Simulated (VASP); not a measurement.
# Sn2GeO3 (Cmmm) in VASP: single point with PBE

Aim: the single point of Sn2GeO3 with PBE.

All numbers are computed with VASP 6.6.1; they aren't measurements. Logs are shortened: lines on timing, memory, paths and dates and some standing lists are left out, and cuts for length are marked.

## 1. The cell of the first run

The structure is orthorhombic, space group Cmmm (No. 65). The conventional cell has a = 3.630 Å, b = 16.649 Å, c = 3.021 Å, α = 90.00°, β = 90.00°, γ = 90.00°. Within 3.2 Å of Sn (site symmetry m2m) lie 4 O at 2.31 to 3.13 Å and 2 Sn at 3.02 Å. Within 2.4 Å of Ge (site symmetry mmm) lie 6 O at 1.82 to 2.00 Å. O (site symmetry m2m) has 2 Ge at 2.00 Å and 2 Sn at 2.31 Å and 5 O at 2.62 to 2.70 Å within 2.8 Å. Within 2.4 Å of O (site symmetry mmm) lie 2 Ge at 1.82 Å.

## 2. Single point, PBE (15.22 Å³/atom)

INCAR reads:

```
  PREC = Accurate
  ENCUT = 520
  EDIFF = 1E-6
  ISMEAR = 0
  SIGMA = 0.1
  LREAL = False
  LASPH = True
  NELM = 60
  ALGO = Normal
  ISIF = 2
  LWAVE = False
  LCHARG = False
  GGA = PE
  NBANDS = 39
```

KPOINTS reads:

```
regular mesh
0
Gamma
  10 10 12
```

POSCAR reads:

```
Sn2GeO3
1.0
    1.8152081206     -8.3244751285      0.0000000000
    1.8152081206      8.3244751285      0.0000000000
    0.0000000000      0.0000000000      3.0208117516
Sn Ge O
2 1 3
Direct
    0.6646917170      0.3353082830      0.5000000000
    0.3353082830      0.6646917170      0.5000000000
    0.0000000000      0.0000000000      0.0000000000
    0.0786439055      0.9213560945      0.5000000000
    0.9213560945      0.0786439055      0.5000000000
    0.5000000000      0.5000000000      0.0000000000
```

Potentials or basis: VASP PAW PBE potentials, release 64 (Sn_d, Ge_d, O).

On the command line:

```
$ cat potpaw_PBE.64/Sn_d/POTCAR potpaw_PBE.64/Ge_d/POTCAR potpaw_PBE.64/O/POTCAR > POTCAR
$ mpirun -np 1 vasp_std > vasp.out
```

OUTCAR:

```text
PREC = Accurate
   ENCUT = 520
   EDIFF = 1E-6
   ISMEAR = 0
   LREAL = False
   LASPH = True
   NELM = 60
   ISIF = 2
   GGA = PE

 ion  position               nearest neighbor table
   1  0.665  0.335  0.500-   4 2.31   4 2.31   2 3.37   2 3.37
   2  0.335  0.665  0.500-   5 2.31   5 2.31   1 3.37   1 3.37
   3  0.000  0.000  0.000-   6 1.82   6 1.82   4 2.00   4 2.00   5 2.00   5 2.00
   4  0.079  0.921  0.500-   3 2.00   3 2.00   1 2.31   1 2.31
   5  0.921  0.079  0.500-   3 2.00   3 2.00   2 2.31   2 2.31
   6  0.500  0.500  0.000-   3 1.82   3 1.82

  LATTYP: Found a base centered orthorhombic cell.
 ALAT       =     3.6304162412
 B/A-ratio  =     4.5859618156
 C/A-ratio  =     0.8320841333

  Lattice vectors:

 A1 = (   1.8152081206,  -8.3244751285,   0.0000000000)
 A2 = (   1.8152081206,   8.3244751285,   0.0000000000)
 A3 = (   0.0000000000,   0.0000000000,   3.0208117516)

Analysis of symmetry for initial positions (statically):
=====================================================================
 Subroutine PRICEL returns:
 Original cell was already a primitive cell.

 Routine SETGRP: Setting up the symmetry group for a
 base centered orthorhombic supercell.

 Subroutine GETGRP returns: Found  8 space group operations
 (whereof  8 operations were pure point group operations)
 out of a pool of  8 trial point group operations.

The static configuration has the point symmetry D_2h.

Analysis of symmetry for dynamics (positions and initial velocities):
=====================================================================
 Subroutine PRICEL returns:
 Original cell was already a primitive cell.

 Routine SETGRP: Setting up the symmetry group for a
 base centered orthorhombic supercell.

 Subroutine GETGRP returns: Found  8 space group operations
 (whereof  8 operations were pure point group operations)
 out of a pool of  8 trial point group operations.

The dynamic configuration has the point symmetry D_2h.

 Subroutine INISYM returns: Found  8 space group operations
 (whereof  8 operations are pure point group operations),
 and found     1 'primitive' translations

----------------------------------------------------------------------------------------

                                     Primitive cell

  volume of cell :      91.2929

  direct lattice vectors                    reciprocal lattice vectors
     1.815208121 -8.324475128  0.000000000     0.275450509 -0.060063847  0.000000000
     1.815208121  8.324475128  0.000000000     0.275450509  0.060063847  0.000000000
     0.000000000  0.000000000  3.020811752     0.000000000  0.000000000  0.331036848

  length of vectors
     8.520086073  8.520086073  3.020811752     0.281923125  0.281923125  0.331036848

  position of ions in fractional coordinates (direct lattice)
     0.664691717  0.335308283  0.500000000
     0.335308283  0.664691717  0.500000000
     0.000000000  0.000000000  0.000000000
     0.078643906  0.921356094  0.500000000
     0.921356094  0.078643906  0.500000000
     0.500000000  0.500000000  0.000000000

  ion indices of the primitive-cell ions
   primitive index   ion index
                 1           1
                 2           2
                 3           3
                 4           4
                 5           5
                 6           6

----------------------------------------------------------------------------------------

 KPOINTS: regular mesh

Automatic generation of k-mesh.
 Grid dimensions read from file:
 generate k-points for:   10   10   12

 Generating k-lattice:

  Cartesian coordinates                     Fractional coordinates (reciprocal lattice)
     0.027545051 -0.006006385  0.000000000     0.100000000  0.000000000  0.000000000
     0.027545051  0.006006385  0.000000000     0.000000000  0.100000000  0.000000000
     0.000000000  0.000000000  0.027586404     0.000000000  0.000000000  0.083333333

  Length of vectors
     0.028192312  0.028192312  0.027586404

  Shift w.r.t. Gamma in fractional coordinates (k-lattice)
     0.000000000  0.000000000  0.000000000

 Subroutine IBZKPT returns following result:
 ===========================================

 Found    217 irreducible k-points:

 Following reciprocal coordinates:
            Coordinates               Weight
  0.000000  0.000000  0.000000      1.000000
  0.100000  0.000000  0.000000      4.000000
  0.200000  0.000000  0.000000      4.000000
  0.300000  0.000000  0.000000      4.000000
  0.400000  0.000000  0.000000      4.000000
  0.500000  0.000000  0.000000      2.000000
[... 16 lines left out ...]
  0.300000  0.300000  0.000000      2.000000
  0.400000  0.300000  0.000000      4.000000
 [... further k-points ...]
   k-points           NKPTS =    217   k-points in BZ     NKDIM =    217   number of bands    NBANDS=     39
   number of dos      NEDOS =    301   number of ions     NIONS =      6
   total plane-waves  NPLWV =  98304
   dimension x,y,z NGX =    64 NGY =   64 NGZ =   24
   dimension x,y,z NGXF=   128 NGYF=  128 NGZF=   48
   ions per type =               2   1   3
   NGX,Y,Z   is equivalent  to a cutoff of  12.49, 12.49, 13.21 a.u.
   NGXF,Y,Z  is equivalent  to a cutoff of  24.98, 24.98, 26.42 a.u.
 SYSTEM =  unknown system
   PREC   = accura    normal or accurate (medium, high low for compatibility)
   ISTART =      0    job   : 0-new  1-cont  2-samecut
   ICHARG =      2    charge: 1-file 2-atom 10-const
   ISPIN  =      1    spin polarized calculation?
   LNONCOLLINEAR =      F non collinear calculations
   LSORBIT =      F    spin-orbit coupling
   LASPH  =      T    aspherical Exc in radial PAW
   ENCUT  =  520.0 eV  38.22 Ry    6.18 a.u.  15.84 15.84  5.62*2*pi/ulx,y,z
   NELM   =     60;   NELMIN=  2; NELMDL= -5     # of ELM steps
   EDIFF  = 0.1E-05   stopping-criterion for ELM
   LREAL  =      F    real-space projection
   EDIFFG = 0.1E-04   stopping-criterion for IOM
   NSW    =      0    number of steps for IOM
   IBRION =     -1    ionic relax: 0-MD 1-quasi-New 2-CG
   NFREE  =      0    steps in history (QN), initial steepest desc. (CG)
   ISIF   =      2    stress and relaxation
   ISYM   =      2    0-nonsym 1-usesym 2-fastsym
   POTIM  = 0.5000    time-step for ionic-motion
   TEBEG  =    0.0;   TEEND  =   0.0 temperature during run
   PSTRESS=    0.0 pullay stress
   NELECT =      60.0000    total number of electrons
   NUPDOWN=      -1.0000    fix difference up-down
   EMIN   =  10.00;   EMAX   =-10.00  energy-range for DOS
   EFERMI =   0.00;   METHOD = LEGACY
   ISMEAR =     0;   SIGMA  =   0.10  broadening in eV -4-tet -1-fermi 0-gaus
   EFERMI_NEDOS =   21; number of points for ismear=-14 and -15
   IALGO  =     38    algorithm
   IMIX   =      4    mixing-type and parameters
     AMIX     =   0.40;   BMIX     =  1.00
     AMIX_MAG =   1.60;   BMIX_MAG =  1.00
  volume/ion in A,a.u.               =      15.22       102.68
  Fermi-wavevector in a.u.,A,eV,Ry     =   1.423354  2.689749 27.564542  2.025937
  Thomas-Fermi vector in A             =   2.543960
   LORBIT       =      0    0 simple, 1 ext, 2 COOP (PROOUT), +10 PAW based schemes
   GGA     = PE    functional components
   LHFCALC =     F    Hartree Fock is set to
   AEXX    =    0.0000 exact exchange contribution
   IVDW    =     0    specifies the selected vdW correction
   LEPSILON=     F    determine dielectric tensor
   LRPA    =     F    only Hartree local field effects (RPA)
 non-spin polarized calculation
 Gauss-broadening in eV      SIGMA  =   0.10
  energy-cutoff  :      520.00
  volume of cell :       91.29
 maximum number of plane-waves:      2481
   NGX = 31   NGY = 31   NGZ = 11

 number of electron      60.0000009 magnetization

 Free energy of the ion-electron system (eV)
  ---------------------------------------------------
  ext. energy  EPLUGINS =         0.00000000
  ---------------------------------------------------
  free energy    TOTEN  =       -33.08571446 eV

  energy without entropy =      -33.07702346  energy(sigma->0) =      -33.08136896

 E-fermi :   7.6772     XC(G=0): -10.8701

 val. band max:        7.6729709348   @ k =   0.5000   0.3000   0.0833
 cond. band min:       7.6861956514   @ k =  -0.3000   0.1000   0.0000
 fundamental gap:      0.0132247165
 Fermi energy:         7.6771666883

 k-point     1 :       0.0000    0.0000    0.0000
  band No.  band energies     occupation
      1     -18.6199      2.00000
      2     -18.3852      2.00000
      3     -18.3801      2.00000
      4     -18.2611      2.00000
      5     -18.2105      2.00000
      6     -14.5042      2.00000
[... 31 lines left out ...]
     38      16.1817      0.00000
     39      16.2619      0.00000

 k-point     2 :       0.1000    0.0000    0.0000
  band No.  band energies     occupation
      1     -18.6054      2.00000
      2     -18.3848      2.00000
      3     -18.3801      2.00000
      4     -18.2624      2.00000
      5     -18.2115      2.00000
      6     -14.4963      2.00000
[... 31 lines left out ...]
     38      16.1862      0.00000
     39      16.3312      0.00000

 k-point     3 :       0.2000    0.0000    0.0000
  band No.  band energies     occupation
      1     -18.5676      2.00000
      2     -18.3833      2.00000
      3     -18.3800      2.00000
      4     -18.2657      2.00000
      5     -18.2142      2.00000
      6     -14.4827      2.00000
[... 31 lines left out ...]
     38      16.2676      0.00000
     39      16.5415      0.00000

 k-point     4 :       0.3000    0.0000    0.0000
  band No.  band energies     occupation
      1     -18.5216      2.00000
      2     -18.3804      2.00000
      3     -18.3799      2.00000
      4     -18.2698      2.00000
      5     -18.2176      2.00000
      6     -14.4881      2.00000
[... 31 lines left out ...]
     38      16.3486      0.00000
     39      16.7998      0.00000
[... 754 lines left out ...]
     38      16.0315      0.00000
     39      16.4235      0.00000

 k-point    23 :       0.3000    0.3000    0.0000
  band No.  band energies     occupation
      1     -18.4858      2.00000
      2     -18.3798      2.00000
      3     -18.3765      2.00000
      4     -18.2732      2.00000
      5     -18.2203      2.00000
      6     -14.5215      2.00000
[... 31 lines left out ...]
     38      15.8897      0.00000
     39      16.4637      0.00000

 k-point    24 :       0.4000    0.3000    0.0000
  band No.  band energies     occupation
      1     -18.5216      2.00000
      2     -18.3804      2.00000
      3     -18.3799      2.00000
      4     -18.2699      2.00000
      5     -18.2176      2.00000
      6     -14.5176      2.00000
[... 31 lines left out ...]
     38      16.3752      0.00000
     39      16.9941      0.00000

 [... further k-points ...]

------------------------ aborting loop because EDIFF is reached ----------------------------------------

  FORCE on cell =-STRESS in cart. coord.  units (eV):
  Direction    XX          YY          ZZ          XY          YZ          ZX
  --------------------------------------------------------------------------------------
  -------------------------------------------------------------------------------------
  Total        1.2654990      1.2930651      1.3485010      0.0000000      0.0000000      0.0000000
  in kB       22.2093290     22.6931105     23.6660028      0.0000000      0.0000000      0.0000000
  external PRESSURE =      22.8561474 kB  Pullay stress =       0.0000000 kB

 VOLUME and BASIS-vectors are now :
 -----------------------------------------------------------------------------
  energy-cutoff  :      520.00
  volume of cell :       91.29
      direct lattice vectors                 reciprocal lattice vectors
     1.815208121 -8.324475128  0.000000000     0.275450509 -0.060063847  0.000000000
     1.815208121  8.324475128  0.000000000     0.275450509  0.060063847  0.000000000
     0.000000000  0.000000000  3.020811752     0.000000000  0.000000000  0.331036848

 POSITION                                       TOTAL-FORCE (eV/Angst)
 -----------------------------------------------------------------------------------
      1.81521     -2.74194      1.51041        -0.000000     -0.030361      0.000000
      1.81521      2.74194      1.51041        -0.000000      0.030361      0.000000
      0.00000      0.00000      0.00000        -0.000000     -0.000000      0.000000
      1.81521      7.01514      1.51041        -0.000000     -0.005452     -0.000000
      1.81521     -7.01514      1.51041        -0.000000      0.005452      0.000000
      1.81521      0.00000      0.00000         0.000000     -0.000000      0.000000
 -----------------------------------------------------------------------------------
    total drift:                               -0.000000      0.000000     -0.000000

  FREE ENERGIE OF THE ION-ELECTRON SYSTEM (eV)
  ---------------------------------------------------
  free  energy   TOTEN  =       -33.0857144592 eV

  energy  without entropy=      -33.0770234604  energy(sigma->0) =      -33.08136896
```

It took 21 min on 1 thread of Intel Xeon 8481C, shared host; peak memory 0.79 GiB.

What came out:

| Item | Value |
| --- | --- |
| Free energy | -33.0857 eV |
| Pressure | 2.3 GPa |
| Largest force | 0.030 eV/Å |
| Band gap on the k mesh | zero (bands 30 and 31 overlap by 2.50 eV) |

Forces in eV/Å, atoms in the order of the input:
```
Sn   0.000 -0.030  0.000
Sn   0.000  0.030  0.000
Ge   0.000  0.000  0.000
O    0.000 -0.005  0.000
O    0.000  0.005  0.000
O    0.000  0.000  0.000
```

Caveat: spin-orbit coupling is left out, which moves the levels of the heavy elements.
